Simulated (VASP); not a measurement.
# Ni (Fm-3m) in VASP: a series of runs

Runs on Ni. Level: PBE. Tasks: single point.

All numbers are computed with VASP 6.6.1; they aren't measurements. Logs are shortened: lines on timing, memory, paths and dates and some standing lists are left out, and cuts for length are marked.

**1. The cell of the first run**

It takes space group Fm-3m (No. 225, cubic). The conventional cell has a = 3.517 Å, b = 3.517 Å, c = 3.517 Å, α = 90.00°, β = 90.00°, γ = 90.00°. Ni (site symmetry m-3m) has 12 Ni at 2.49 Å within 3.3 Å.

**2. Single point, PBE**

INCAR reads:

```
PREC = Accurate
ENCUT = 520
EDIFF = 1E-6
ISMEAR = -1
SIGMA = 0.1
LREAL = F
LASPH = T
NELM = 80
ALGO = Normal
ISIF = 2
LWAVE = F
LCHARG = F
GGA = PE
NBANDS = 17
ISYM = 0
```

KPOINTS reads:

```
regular mesh
0
Gamma
  12 7 10
```

POSCAR reads:

```
Ni
1.0
    0.0000000000     -1.7584000000     -1.7584000000
   -3.5168000000     -1.7584000000     -1.7584000000
    0.0000000000      1.7584000000     -1.7584000000
Ni
2
Direct
    0.0000000000      0.0000000000      0.0000000000
    0.0000000000      0.5000000000      0.5000000000
```

Potentials or basis: VASP PAW PBE potentials, release 64 (Ni).

Started as:

```sh
$ cat potpaw_PBE.64/Ni/POTCAR > POTCAR
$ mpirun -np 1 vasp_std > vasp.out
```

OUTCAR:

```text
PREC = Accurate
   ENCUT = 520
   EDIFF = 1E-6
   ISMEAR = -1
   LREAL = F
   LASPH = T
   NELM = 80
   ISIF = 2
   GGA = PE
   ISYM = 0

 ion  position               nearest neighbor table
   1  0.000  0.000  0.000-   2 2.49   2 2.49   2 2.49   2 2.49   2 2.49   2 2.49   2 2.49   2 2.49

   2  0.000  0.500  0.500-   1 2.49   1 2.49   1 2.49   1 2.49   1 2.49   1 2.49   1 2.49   1 2.49

IMPORTANT INFORMATION: All symmetrisations will be switched off!
NOSYMM: (Re-)initialisation of all symmetry stuff for point group C_1.

----------------------------------------------------------------------------------------

                                     Primitive cell

  volume of cell :      21.7477

  direct lattice vectors                    reciprocal lattice vectors
     0.000000000 -1.758400000 -1.758400000     0.284349409 -0.284349409 -0.284349409
    -3.516800000 -1.758400000 -1.758400000    -0.284349409  0.000000000  0.000000000
     0.000000000  1.758400000 -1.758400000     0.000000000  0.284349409 -0.284349409

  length of vectors
     2.486753128  4.307182764  2.486753128     0.492507623  0.284349409  0.402130790

  position of ions in fractional coordinates (direct lattice)
     0.000000000  0.000000000  0.000000000
     0.000000000  0.500000000  0.500000000

  ion indices of the primitive-cell ions
   primitive index   ion index
                 1           1
                 2           2

----------------------------------------------------------------------------------------

 KPOINTS: regular mesh

Automatic generation of k-mesh.
 Grid dimensions read from file:
 generate k-points for:   12    7   10

 Generating k-lattice:

  Cartesian coordinates                     Fractional coordinates (reciprocal lattice)
     0.023695784 -0.023695784 -0.023695784     0.083333333  0.000000000  0.000000000
    -0.040621344  0.000000000  0.000000000     0.000000000  0.142857143  0.000000000
     0.000000000  0.028434941 -0.028434941     0.000000000  0.000000000  0.100000000

  Length of vectors
     0.041042302  0.040621344  0.040213079

  Shift w.r.t. Gamma in fractional coordinates (k-lattice)
     0.000000000  0.000000000  0.000000000

 -----------------------------------------------------------------------------
|                                                                             |
|           W    W    AA    RRRRR   N    N  II  N    N   GGGG   !!!           |
|           W    W   A  A   R    R  NN   N  II  NN   N  G    G  !!!           |
|           W    W  A    A  R    R  N N  N  II  N N  N  G       !!!           |
|           W WW W  AAAAAA  RRRRR   N  N N  II  N  N N  G  GGG   !            |
|           WW  WW  A    A  R   R   N   NN  II  N   NN  G    G                |
|           W    W  A    A  R    R  N    N  II  N    N   GGGG   !!!           |
|                                                                             |
|     Your reciprocal lattice and k-lattice belong to different lattice       |
|     classes:                                                                |
|                                                                             |
|        The reciprocal lattice is simple tetragonal,                         |
|        whereas your k-lattice is simple monoclinic.                         |
|                                                                             |
|     Results are often still useful ...                                      |
|                                                                             |
 -----------------------------------------------------------------------------

 WARNING: IBZKPT: internal override: KBLOWUP is changed to .FALSE.
      ... skipping the blow-up phase ...

 Subroutine IBZKPT returns following result:
 ===========================================

 Found    422 irreducible k-points:

 Following reciprocal coordinates:
            Coordinates               Weight
  0.000000  0.000000  0.000000      1.000000
  0.083333  0.000000  0.000000      2.000000
  0.166667  0.000000  0.000000      2.000000
  0.250000  0.000000  0.000000      2.000000
  0.333333  0.000000  0.000000      2.000000
  0.416667  0.000000  0.000000      2.000000
[... 16 lines left out ...]
  0.250000  0.285714  0.000000      2.000000
  0.333333  0.285714  0.000000      2.000000
 [... further k-points ...]
   k-points           NKPTS =    422   k-points in BZ     NKDIM =    422   number of bands    NBANDS=     17
   number of dos      NEDOS =    301   number of ions     NIONS =      2
   total plane-waves  NPLWV =  10368
   dimension x,y,z NGX =    18 NGY =   32 NGZ =   18
   dimension x,y,z NGXF=    36 NGYF=   64 NGZF=   36
   ions per type =               2
   NGX,Y,Z   is equivalent  to a cutoff of  12.03, 12.35, 12.03 a.u.
   NGXF,Y,Z  is equivalent  to a cutoff of  24.07, 24.70, 24.07 a.u.
 SYSTEM =  unknown system
   PREC   = accura    normal or accurate (medium, high low for compatibility)
   ISTART =      0    job   : 0-new  1-cont  2-samecut
   ICHARG =      2    charge: 1-file 2-atom 10-const
   ISPIN  =      1    spin polarized calculation?
   LNONCOLLINEAR =      F non collinear calculations
   LSORBIT =      F    spin-orbit coupling
   LASPH  =      T    aspherical Exc in radial PAW
   ENCUT  =  520.0 eV  38.22 Ry    6.18 a.u.   4.62  8.01  4.62*2*pi/ulx,y,z
   NELM   =     80;   NELMIN=  2; NELMDL= -5     # of ELM steps
   EDIFF  = 0.1E-05   stopping-criterion for ELM
   LREAL  =      F    real-space projection
   EDIFFG = 0.1E-04   stopping-criterion for IOM
   NSW    =      0    number of steps for IOM
   IBRION =     -1    ionic relax: 0-MD 1-quasi-New 2-CG
   NFREE  =      0    steps in history (QN), initial steepest desc. (CG)
   ISIF   =      2    stress and relaxation
   ISYM   =      0    0-nonsym 1-usesym 2-fastsym
   POTIM  = 0.5000    time-step for ionic-motion
   TEBEG  =    0.0;   TEEND  =   0.0 temperature during run
   PSTRESS=    0.0 pullay stress
   NELECT =      20.0000    total number of electrons
   NUPDOWN=      -1.0000    fix difference up-down
   EMIN   =  10.00;   EMAX   =-10.00  energy-range for DOS
   EFERMI =   0.00;   METHOD = LEGACY
   ISMEAR =    -1;   SIGMA  =   0.10  broadening in eV -4-tet -1-fermi 0-gaus
   EFERMI_NEDOS =   21; number of points for ismear=-14 and -15
   IALGO  =     38    algorithm
   IMIX   =      4    mixing-type and parameters
     AMIX     =   0.40;   BMIX     =  1.00
     AMIX_MAG =   1.60;   BMIX_MAG =  1.00
  volume/ion in A,a.u.               =      10.87        73.38
  Fermi-wavevector in a.u.,A,eV,Ry     =   1.592015  3.008472 34.484126  2.534512
  Thomas-Fermi vector in A             =   2.690466
   LORBIT       =      0    0 simple, 1 ext, 2 COOP (PROOUT), +10 PAW based schemes
   GGA     = PE    functional components
   LHFCALC =     F    Hartree Fock is set to
   AEXX    =    0.0000 exact exchange contribution
   IVDW    =     0    specifies the selected vdW correction
   LEPSILON=     F    determine dielectric tensor
   LRPA    =     F    only Hartree local field effects (RPA)
 non-spin polarized calculation
  energy-cutoff  :      520.00
  volume of cell :       21.75
 maximum number of plane-waves:       605
   NGX =  9   NGY = 15   NGZ =  9

 number of electron      20.0000023 magnetization

 Free energy of the ion-electron system (eV)
  ---------------------------------------------------
  ext. energy  EPLUGINS =         0.00000000
  ---------------------------------------------------
  free energy    TOTEN  =       -10.93130963 eV

  energy without entropy =      -10.75723389  energy(sigma->0) =      -10.84427176

 E-fermi :   9.2232     XC(G=0): -13.2573

 val. band max:        9.2188523629   @ k =  -0.4167   0.4286   0.3000
 cond. band min:       9.2244379504   @ k =   0.2500   0.4286   0.5000
 fundamental gap:      0.0055855875
 Fermi energy:         9.2231864710

 k-point     1 :       0.0000    0.0000    0.0000
  band No.  band energies     occupation
      1       0.3526      2.00000
      2       4.9215      2.00000
      3       5.5133      2.00000
      4       7.3471      2.00000
      5       7.3474      2.00000
      6       7.3500      2.00000
[... 9 lines left out ...]
     16      29.2080      0.00000
     17      32.7125      0.00000

 k-point     2 :       0.0833    0.0000    0.0000
  band No.  band energies     occupation
      1       0.6237      2.00000
      2       5.0212      2.00000
      3       5.6006      2.00000
      4       7.2765      2.00000
      5       7.4071      2.00000
      6       7.4072      2.00000
[... 9 lines left out ...]
     16      30.0454      0.00000
     17      31.9851      0.00000

 k-point     3 :       0.1667    0.0000    0.0000
  band No.  band energies     occupation
      1       1.4099      2.00000
      2       5.2902      2.00000
      3       5.8363      2.00000
      4       7.1034      2.00000
      5       7.5261      2.00000
      6       7.5265      2.00000
[... 9 lines left out ...]
     16      28.1119      0.00000
     17      30.7395      0.00000

 k-point     4 :       0.2500    0.0000    0.0000
  band No.  band energies     occupation
      1       2.6011      2.00000
      2       5.5146      2.00000
      3       6.1955      2.00000
      4       6.9744      2.00000
      5       7.3193      2.00000
      6       7.5481      2.00000
[... 9 lines left out ...]
     16      27.6010      0.00000
     17      31.2440      0.00000
[... 343 lines left out ...]
      1       1.2428      2.00000
      2       5.2914      2.00000
      3       5.7879      2.00000
      4       7.1300      2.00000
      5       7.5112      2.00000
      6       7.5133      2.00000
[... 9 lines left out ...]
     16      28.9380      0.00000
     17      30.6740      0.00000

 k-point    23 :       0.2500    0.2857    0.0000
  band No.  band energies     occupation
      1       1.9308      2.00000
      2       5.6481      2.00000
      3       5.9567      2.00000
      4       6.9571      2.00000
      5       7.5637      2.00000
      6       7.5985      2.00000
[... 9 lines left out ...]
     16      27.7524      0.00000
     17      29.4652      0.00000

 k-point    24 :       0.3333    0.2857    0.0000
  band No.  band energies     occupation
      1       3.0304      2.00000
      2       5.9796      2.00000
      3       6.1639      2.00000
      4       6.7802      2.00000
      5       7.1249      2.00000
      6       7.4721      2.00000
[... 9 lines left out ...]
     16      27.1558      0.00000
     17      28.2484      0.00000

 [... further k-points ...]
[... 5 lines left out ...]
  --------------------------------------------------------------------------------------
  -------------------------------------------------------------------------------------
  Total       -0.0071093     -0.0611609     -0.0611544     -0.0040857      0.0052148     -0.0040862
  in kB       -0.5237494     -4.5057959     -4.5053166     -0.3010011      0.3841807     -0.3010349
  external PRESSURE =      -3.1782873 kB  Pullay stress =       0.0000000 kB

 VOLUME and BASIS-vectors are now :
 -----------------------------------------------------------------------------
  energy-cutoff  :      520.00
  volume of cell :       21.75
      direct lattice vectors                 reciprocal lattice vectors
     0.000000000 -1.758400000 -1.758400000     0.284349409 -0.284349409 -0.284349409
    -3.516800000 -1.758400000 -1.758400000    -0.284349409  0.000000000  0.000000000
     0.000000000  1.758400000 -1.758400000     0.000000000  0.284349409 -0.284349409

 POSITION                                       TOTAL-FORCE (eV/Angst)
 -----------------------------------------------------------------------------------
      0.00000      0.00000      0.00000        -0.000001     -0.000000      0.000001
     -1.75840      0.00000     -1.75840         0.000001      0.000000     -0.000001
 -----------------------------------------------------------------------------------
    total drift:                               -0.000000      0.000001     -0.000001

  FREE ENERGIE OF THE ION-ELECTRON SYSTEM (eV)
  ---------------------------------------------------
  free  energy   TOTEN  =       -10.9313096338 eV

  energy  without entropy=      -10.7572338945  energy(sigma->0) =      -10.84427176
```

Run time: 52 s. Hardware: 1 thread of AMD EPYC 9R45 (Zen 5), shared host; peak memory 0.21 GiB.

Results:

```yaml
Free_energy: -10.9313 eV
Pressure: -0.3 GPa
Band_gap_on_the_k_mesh: zero (band 10 reaches 9.37 eV, above the bottom of band 11 at 8.72 eV)
```

Levels at points of the mesh, in eV from the Fermi level:
| k point | band 6 | band 7 | band 8 | band 9 | band 10 | band 11 | band 12 | band 13 | band 14 | band 15 |
| --- | --- | --- | --- | --- | --- | --- | --- | --- | --- | --- |
| (0.00, 0.00, 0.00) | -1.87 | -0.78 | -0.78 | -0.06 | 0.14 | 0.15 | 2.59 | 9.51 | 15.00 | 15.00 |
| (0.50, 0.00, 0.00) | -1.92 | -0.16 | -0.16 | -0.04 | -0.04 | -0.04 | -0.04 | 6.05 | 6.05 | 22.30 |
| (0.00, 0.00, 0.50) | -2.31 | -1.23 | -1.23 | -0.80 | -0.80 | 1.42 | 1.42 | 11.78 | 11.78 | 13.14 |
| (0.50, 0.00, 0.50) | -2.58 | -0.86 | -0.86 | 0.14 | 0.14 | 7.99 | 7.99 | 7.99 | 7.99 | 10.21 |

Caveat: the run has no spin polarisation.

**3. Single point, PBE, collinear spin, antiferromagnetic start**

INCAR reads:

```
SYSTEM = Ni
ALGO     = Normal         ! electronic algorithm
EDIFF    = 1E-6           ! SCF threshold, eV
ENCUT    = 520            ! plane-wave cutoff, eV
GGA      = PE             ! functional
ISIF     = 2              ! what is computed and relaxed
ISMEAR   = -1             ! smearing method
ISPIN    = 2              ! spin polarisation
ISYM     = 0            
LASPH    = .True.         ! aspherical terms in the spheres
LCHARG   = .False.        ! write CHGCAR
LMAXMIX  = 4              ! l up to which the mixer works
LORBIT   = 11             ! projections on sites
LREAL    = .False.        ! projectors in reciprocal space
LWAVE    = .False.        ! write WAVECAR
MAGMOM   = 2 -2           ! initial moments
NBANDS   = 21             ! bands
NELM     = 150            ! most SCF steps
PREC     = Accurate       ! precision mode
SIGMA    = 0.1            ! smearing width, eV
```

KPOINTS reads:

```
k-points
0
Gamma
  12 7 10
  0 0 0
```

POSCAR is that of step 2.

Potentials or basis: VASP PAW PBE potentials, release 64 (Ni).

Started as:

```sh
$ cat potpaw_PBE.64/Ni/POTCAR > POTCAR
$ mpirun -np 1 vasp_std > vasp.out
```

It took 3.3 min on 1 thread of AMD EPYC 9R45 (Zen 5), shared host; peak memory 0.32 GiB.

Results (log left out):

```
Free energy                                           : -10.9313 eV
Pressure                                              : -0.3 GPa
Band gap on the k mesh                                : zero (filled and empty bands overlap)
Net moment                                            : 0.00 μB per cell
Valence electrons inside the program's atomic spheres : Ni 9.31
```

Stress tensor (GPa, compression positive):
```
-0.08 -0.03 -0.03
-0.03 -0.48  0.04
-0.03  0.04 -0.48
```

Levels at points of the mesh, in eV from the Fermi level:
Spin up:
```
           k point  band 8  band 9  band 10  band 11  band 12  band 13
(0.00, 0.00, 0.00)   -0.78   -0.06     0.14     0.15     2.59     9.51
(0.50, 0.00, 0.00)   -0.16   -0.04    -0.04    -0.04    -0.04     6.05
(0.00, 0.00, 0.50)   -1.23   -0.80    -0.80     1.42     1.42    11.78
(0.50, 0.00, 0.50)   -0.86    0.14     0.14     7.99     7.99     7.99
```
Spin down:
```
           k point  band 8  band 9  band 10  band 11  band 12  band 13
(0.00, 0.00, 0.00)   -0.78   -0.06     0.14     0.15     2.59     9.51
(0.50, 0.00, 0.00)   -0.16   -0.04    -0.04    -0.04    -0.04     6.05
(0.00, 0.00, 0.50)   -1.23   -0.80    -0.80     1.42     1.42    11.78
(0.50, 0.00, 0.50)   -0.86    0.14     0.15     7.99     7.99     7.99
```

Caveat: the starting moments collapsed, and a magnetic state may lie lower.
